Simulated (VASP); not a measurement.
# C in VASP: single point with r2SCAN+rVV10

Aim: the single point of C with r2SCAN+rVV10.

Everything below comes from runs of VASP 6.6.1. Logs are shortened: lines on timing, memory, paths and dates and some standing lists are left out, and cuts for length are marked.

## (1) The cell of the first run

The cell holds a slab with vacuum, 8 atoms: a = 4.910 Å, b = 4.910 Å, c = 26.176 Å, α = 90.00°, β = 90.00°, γ = 120.00°.

## (2) Single point, r2SCAN+rVV10

Input file POSCAR:

```
C
1.0
    4.9103179762      0.0000000000      0.0000000000
   -2.4551589881      4.2524601081      0.0000000000
    0.0000000000      0.0000000000     26.1759595177
C
8
Direct
    0.8340813338      0.3347658294      0.7040584805
    0.8340178289      0.8325853329      0.7040584805
    0.3333333333      0.3333333333      0.7079293625
    0.3319008373      0.8326488377      0.7040584805
    0.0014324960      0.1674146671      0.7040584805
    0.0000000000      0.6666666667      0.7079293625
    0.4992519996      0.1673511623      0.7040584805
    0.4993155044      0.6652341706      0.7040584805
```

Input file INCAR.step1:

```
  ALGO = Normal
  DIPOL = 0.5 0.5 0.705
  EDIFF = 1E-5
  ENCUT = 580
  GGA = PE
  GGA_COMPAT = F
  IDIPOL = 3
  ISMEAR = 0
  LASPH = T
  LCHARG = F
  LDIPOL = T
  LREAL = F
  LWAVE = T
  NBANDS = 26
  NELM = 120
  NELMDL = -8
  PREC = Accurate
  SIGMA = 0.04
```

Input file INCAR.step2:

```
  ALGO = Normal
  BPARAM = 11.95
  CPARAM = 0.0093
  DIPOL = 0.5 0.5 0.705
  EDIFF = 1E-6
  ENCUT = 580
  GGA_COMPAT = F
  IDIPOL = 3
  ISIF = 2
  ISMEAR = 0
  ISTART = 1
  IVDW_NL = 2
  LASPH = T
  LCHARG = F
  LDIPOL = T
  LMIXTAU = T
  LREAL = F
  LUSE_VDW = T
  LWAVE = F
  METAGGA = R2SCAN
  NBANDS = 26
  NELM = 120
  PREC = Accurate
  SIGMA = 0.04
```

Input file KPOINTS:

```
k-points
0
Gamma
  9 9 1
```

Potentials or basis: VASP PAW PBE potentials, release 64 (C).

On the command line:

```sh
cat potpaw_PBE.64/C/POTCAR > POTCAR
cp INCAR.step1 INCAR
mpirun -np 1 vasp_std > vasp.out
cp INCAR.step2 INCAR
mpirun -np 1 vasp_std > vasp.out
```

OUTCAR:

```text
BPARAM = 11.95
   EDIFF = 1E-6
   ENCUT = 580
   ISIF = 2
   ISMEAR = 0
   ISTART = 1
   IVDW_NL = 2
   LASPH = T
   LREAL = F
   METAGGA = R2SCAN
   NELM = 120
   PREC = Accurate

 ion  position               nearest neighbor table
   1  0.834  0.335  0.704-   6 1.42   5 1.42   7 1.42
   2  0.834  0.833  0.704-   6 1.42   8 1.42   5 1.42
   3  0.333  0.333  0.708-   7 1.42   5 1.42   8 1.42
   4  0.332  0.833  0.704-   6 1.42   7 1.42   8 1.42
   5  0.001  0.167  0.704-   3 1.42   1 1.42   2 1.42
   6  0.000  0.667  0.708-   4 1.42   2 1.42   1 1.42
   7  0.499  0.167  0.704-   3 1.42   4 1.42   1 1.42
   8  0.499  0.665  0.704-   3 1.42   2 1.42   4 1.42

  LATTYP: Found a hexagonal cell.
 ALAT       =     4.9103179762
 C/A-ratio  =     5.3308074232

  Lattice vectors:

 A1 = (   4.9103179762,   0.0000000000,   0.0000000000)
 A2 = (  -2.4551589881,   4.2524601081,   0.0000000000)
 A3 = (   0.0000000000,   0.0000000000,  26.1759595177)

Analysis of symmetry for initial positions (statically):
=====================================================================
 Subroutine PRICEL returns:
 Original cell was already a primitive cell.

 Routine SETGRP: Setting up the symmetry group for a
 hexagonal supercell.

 Subroutine GETGRP returns: Found  6 space group operations
 (whereof  2 operations were pure point group operations)
 out of a pool of 24 trial point group operations.

The static configuration has the point symmetry C_1h.
 The point group associated with its full space group is C_3v.

Analysis of symmetry for dynamics (positions and initial velocities):
=====================================================================
 Subroutine PRICEL returns:
 Original cell was already a primitive cell.

 Routine SETGRP: Setting up the symmetry group for a
 hexagonal supercell.

 Subroutine GETGRP returns: Found  6 space group operations
 (whereof  2 operations were pure point group operations)
 out of a pool of 24 trial point group operations.

The dynamic configuration has the point symmetry C_1h.
 The point group associated with its full space group is C_3v.

 Subroutine INISYM returns: Found  6 space group operations
 (whereof  2 operations are pure point group operations),
 and found     1 'primitive' translations

----------------------------------------------------------------------------------------

                                     Primitive cell

  volume of cell :     546.5784

  direct lattice vectors                    reciprocal lattice vectors
     4.910317976  0.000000000  0.000000000     0.203652799  0.117578998  0.000000000
    -2.455158988  4.252460108  0.000000000     0.000000000  0.235157997  0.000000000
     0.000000000  0.000000000 26.175959518     0.000000000  0.000000000  0.038202993

  length of vectors
     4.910317976  4.910317976 26.175959518     0.235157997  0.235157997  0.038202993

  position of ions in fractional coordinates (direct lattice)
     0.834081334  0.334765829  0.704058481
     0.834017829  0.832585333  0.704058481
     0.333333333  0.333333333  0.707929363
     0.331900837  0.832648838  0.704058481
     0.001432496  0.167414667  0.704058481
     0.000000000  0.666666667  0.707929363
     0.499252000  0.167351162  0.704058481
     0.499315504  0.665234171  0.704058481

  ion indices of the primitive-cell ions
   primitive index   ion index
                 1           1
                 2           2
                 3           3
                 4           4
                 5           5
                 6           6
                 7           7
                 8           8

----------------------------------------------------------------------------------------

 KPOINTS: k-points

Automatic generation of k-mesh.
 Grid dimensions read from file:
 generate k-points for:    9    9    1

 Generating k-lattice:

  Cartesian coordinates                     Fractional coordinates (reciprocal lattice)
     0.022628089  0.013064333  0.000000000     0.111111111  0.000000000  0.000000000
     0.000000000  0.026128666  0.000000000     0.000000000  0.111111111  0.000000000
     0.000000000  0.000000000  0.038202993     0.000000000  0.000000000  1.000000000

  Length of vectors
     0.026128666  0.026128666  0.038202993

  Shift w.r.t. Gamma in fractional coordinates (k-lattice)
     0.000000000  0.000000000  0.000000000

 Subroutine IBZKPT returns following result:
 ===========================================

 Found     12 irreducible k-points:

 Following reciprocal coordinates:
            Coordinates               Weight
  0.000000  0.000000  0.000000      1.000000
  0.111111 -0.000000  0.000000      6.000000
  0.222222  0.000000  0.000000      6.000000
  0.333333  0.000000  0.000000      6.000000
  0.444444  0.000000  0.000000      6.000000
  0.111111  0.111111  0.000000      6.000000
  0.222222  0.111111  0.000000     12.000000
  0.333333  0.111111  0.000000     12.000000
  0.444444  0.111111  0.000000      6.000000
  0.222222  0.222222  0.000000      6.000000
  0.333333  0.222222  0.000000     12.000000
  0.333333  0.333333  0.000000      2.000000
   k-points           NKPTS =     12   k-points in BZ     NKDIM =     12   number of bands    NBANDS=     26
   number of dos      NEDOS =    301   number of ions     NIONS =      8
   total plane-waves  NPLWV = 336000
   dimension x,y,z NGX =    40 NGY =   40 NGZ =  210
   dimension x,y,z NGXF=    80 NGYF=   80 NGZF=  420
   ions per type =               8
   NGX,Y,Z   is equivalent  to a cutoff of  13.54, 13.54, 13.34 a.u.
   NGXF,Y,Z  is equivalent  to a cutoff of  27.09, 27.09, 26.67 a.u.
 SYSTEM =  unknown system
   PREC   = accura    normal or accurate (medium, high low for compatibility)
   ISTART =      1    job   : 0-new  1-cont  2-samecut
   ICHARG =      0    charge: 1-file 2-atom 10-const
   ISPIN  =      1    spin polarized calculation?
   LNONCOLLINEAR =      F non collinear calculations
   LSORBIT =      F    spin-orbit coupling
   LASPH  =      T    aspherical Exc in radial PAW
   ENCUT  =  580.0 eV  42.63 Ry    6.53 a.u.   9.64  9.64 51.40*2*pi/ulx,y,z
   NELM   =    120;   NELMIN=  2; NELMDL=  0     # of ELM steps
   EDIFF  = 0.1E-05   stopping-criterion for ELM
   LREAL  =      F    real-space projection
   EDIFFG = 0.1E-04   stopping-criterion for IOM
   NSW    =      0    number of steps for IOM
   IBRION =     -1    ionic relax: 0-MD 1-quasi-New 2-CG
   NFREE  =      0    steps in history (QN), initial steepest desc. (CG)
   ISIF   =      2    stress and relaxation
   ISYM   =      2    0-nonsym 1-usesym 2-fastsym
   POTIM  = 0.5000    time-step for ionic-motion
   TEBEG  =    0.0;   TEEND  =   0.0 temperature during run
   PSTRESS=    0.0 pullay stress
   NELECT =      32.0000    total number of electrons
   NUPDOWN=      -1.0000    fix difference up-down
   EMIN   =  10.00;   EMAX   =-10.00  energy-range for DOS
   EFERMI =   0.00;   METHOD = LEGACY
   ISMEAR =     0;   SIGMA  =   0.04  broadening in eV -4-tet -1-fermi 0-gaus
   EFERMI_NEDOS =   21; number of points for ismear=-14 and -15
   IALGO  =     38    algorithm
   IMIX   =      4    mixing-type and parameters
     AMIX     =   0.40;   BMIX     =  1.00
     AMIX_MAG =   1.60;   BMIX_MAG =  1.00
  volume/ion in A,a.u.               =      68.32       461.06
  Fermi-wavevector in a.u.,A,eV,Ry     =   0.635683  1.201267  5.498019  0.404093
  Thomas-Fermi vector in A             =   1.700099
   LORBIT       =      0    0 simple, 1 ext, 2 COOP (PROOUT), +10 PAW based schemes
   METAGGA = R2SCAN    functional components
   LHFCALC =     F    Hartree Fock is set to
   AEXX    =    0.0000 exact exchange contribution
   IVDW_NL    =     2    kernel type
   BPARAM     =11.9500
   IVDW    =     0    specifies the selected vdW correction
   LEPSILON=     F    determine dielectric tensor
   LRPA    =     F    only Hartree local field effects (RPA)
 non-spin polarized calculation
 Gauss-broadening in eV      SIGMA  =   0.04
  energy-cutoff  :      580.00
  volume of cell :      546.58
 maximum number of plane-waves:     17395
 NGX is ok and might be reduce to    40

 number of electron      32.0000000 magnetization

 dipolmoment           0.000000      0.000000     -0.000039 electrons x Angstroem

 Free energy of the ion-electron system (eV)
  ---------------------------------------------------
  ext. energy  EPLUGINS =         0.00000000
  ---------------------------------------------------
  free energy    TOTEN  =       -78.24548647 eV

  energy without entropy =      -78.24437202  energy(sigma->0) =      -78.24492925

 E-fermi :  -3.1192     XC(G=0):  -1.6512

 val. band max:       -3.1191933673   @ k =   0.3333   0.3333   0.0000
 cond. band min:      -3.1191921413   @ k =   0.3333   0.3333   0.0000
 fundamental gap:      0.0000012260
 Fermi energy:        -3.1191927543

 k-point     1 :       0.0000    0.0000    0.0000
  band No.  band energies     occupation
      1     -23.9734      2.00000
      2     -18.5177      2.00000
      3     -18.3939      2.00000
      4     -18.3939      2.00000
      5     -17.2215      2.00000
      6     -17.2215      2.00000
[... 18 lines left out ...]
     25       3.0002      0.00000
     26       3.3658      0.00000

 k-point     2 :       0.1111   -0.0000    0.0000
  band No.  band energies     occupation
      1     -23.8957      2.00000
      2     -19.2098      2.00000
      3     -18.6780      2.00000
      4     -18.6202      2.00000
      5     -16.8675      2.00000
      6     -16.8496      2.00000
[... 18 lines left out ...]
     25       3.1021      0.00000
[... 260 lines left out ...]
     25       4.0071      0.00000
     26       4.0478      0.00000

 k-point    12 :       0.3333    0.3333    0.0000
  band No.  band energies     occupation
      1     -21.9323      2.00000
      2     -21.9323      2.00000
      3     -21.8314      2.00000
      4     -16.6211      2.00000
      5     -16.6211      2.00000
      6     -14.2788      2.00000
[... 18 lines left out ...]
     25       3.9274      0.00000
     26       3.9274      0.00000

------------------------ aborting loop because EDIFF is reached ----------------------------------------

 vacuum level on the upper side and lower side of the slab       (xc-potential included)         0.000        -0.003

  FORCE on cell =-STRESS in cart. coord.  units (eV):
  Direction    XX          YY          ZZ          XY          YZ          ZX
  --------------------------------------------------------------------------------------
  -------------------------------------------------------------------------------------
  Total        0.0744139      0.0744139     -0.4290325      0.0000000      0.0000000     -0.0000000
  in kB        0.2181284      0.2181284     -1.2576168      0.0000000      0.0000000     -0.0000000
  external PRESSURE =      -0.2737867 kB  Pullay stress =       0.0000000 kB

 VOLUME and BASIS-vectors are now :
 -----------------------------------------------------------------------------
  energy-cutoff  :      580.00
  volume of cell :      546.58
      direct lattice vectors                 reciprocal lattice vectors
     4.910317976  0.000000000  0.000000000     0.203652799  0.117578998  0.000000000
    -2.455158988  4.252460108  0.000000000     0.000000000  0.235157997  0.000000000
     0.000000000  0.000000000 26.175959518     0.000000000  0.000000000  0.038202993

 POSITION                                       TOTAL-FORCE (eV/Angst)
 -----------------------------------------------------------------------------------
      3.27370      1.42358     18.42941        -0.013366     -0.434125      0.455265
      2.05116      3.54054     18.42941        -0.369280      0.228637      0.455265
      0.81839      1.41749     18.53073        -0.000000      0.000000     -1.365794
     -0.41455      3.54081     18.42941         0.382646      0.205487      0.455265
     -0.40400      0.71192     18.42941        -0.369280     -0.228637      0.455265
     -1.63677      2.83497     18.53073        -0.000000      0.000000     -1.365794
      2.04061      0.71165     18.42941         0.382646     -0.205487      0.455265
      0.81854      2.82888     18.42941        -0.013366      0.434125      0.455265
 -----------------------------------------------------------------------------------
    total drift:                               -0.000004     -0.000007      0.000130

  FREE ENERGIE OF THE ION-ELECTRON SYSTEM (eV)
  ---------------------------------------------------
  free  energy   TOTEN  =       -78.2454864717 eV

  energy  without entropy=      -78.2443720232  energy(sigma->0) =      -78.24492925

 vacuum level on the upper side and lower side of the slab         1.161         1.161
```

It took 30 min on 1 thread of Oxide Virtual Turin-like, shared host; peak memory 1.9 GiB.

What came out:

```yaml
Free_energy: -78.2455 eV
Largest_force: 1.366 eV/Å
Band_gap_on_the_k_mesh: zero (filled and empty bands touch)
```

Forces on the atoms (eV/Å):
```
C   -0.013 -0.434  0.455
C   -0.369  0.229  0.455
C    0.000  0.000 -1.366
C    0.383  0.205  0.455
C   -0.369 -0.229  0.455
C    0.000  0.000 -1.366
C    0.383 -0.205  0.455
C   -0.013  0.434  0.455
```

Levels at points of the mesh, in eV from the Fermi level:
| k point | band 14 | band 15 | band 16 | band 17 | band 18 | band 19 |
| --- | --- | --- | --- | --- | --- | --- |
| (0.00, 0.00, 0.00) | -2.59 | -2.48 | -2.48 | 1.72 | 1.79 | 1.79 |

Caveat: the PAW data sets were made with another functional, which shifts forces and pressure a little.
